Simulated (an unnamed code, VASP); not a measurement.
# One calculation of I, two programs

```
CELL_PARAMETERS angstrom
0.00000 2.49187 2.49187
2.49187 0.00000 2.49187
2.49187 2.49187 0.00000
ATOMIC_POSITIONS crystal
I 0.00000 0.00000 0.00000
```

Alike in both runs: functional LDA; k mesh 13 × 13 × 13; occupations fermi-dirac, width 0.05 eV; no spin polarisation.

The unnamed code relaxed the structure, and its values are those at the end. VASP's run is a single point on that final structure, the one shown.

```csv
,VASP,unnamed code
version,VASP 6.6.1,unnamed code
potentials or method,"VASP PAW LDA potentials, release 64 (I)","PAW with the unnamed code's default frozen-core files, scalar-relativistic"
plane-wave cutoff (eV),500,420
valence electrons in the cell,7,17
```

The unnamed code gave:

```
pressure (GPa) : 0.0
```

Q: What did VASP give for the same quantities?

A: Pressure (GPa): -0.1.

LDA's correlation is that of Perdew and Zunger in VASP and of Perdew and Wang (1992) in the unnamed code. VASP's potentials hold 7 valence electrons a cell and the unnamed code's 17, so a difference there can come from the potentials and not from the codes.

Neither program's run includes spin-orbit coupling.

Cost of the runs:

|  | unnamed code | VASP |
| --- | --- | --- |
| wall time | 6.6 s | not given |
| run on | 1 thread | 1 core |
| processor | Arm Neoverse V2 | Intel Xeon 8481C |
| launch command | `dft run input.yaml --threads 1 --pin off --max-ram 3584MiB --backend cpu --events-out ev --progress --plain --runs-dir out` | `mpirun -np 1 vasp_std > vasp.out` |

Each run was timed once on a shared host, so it is rough. The unnamed code's time covers its whole relaxation, of 5 steps. The unnamed code was a development build.
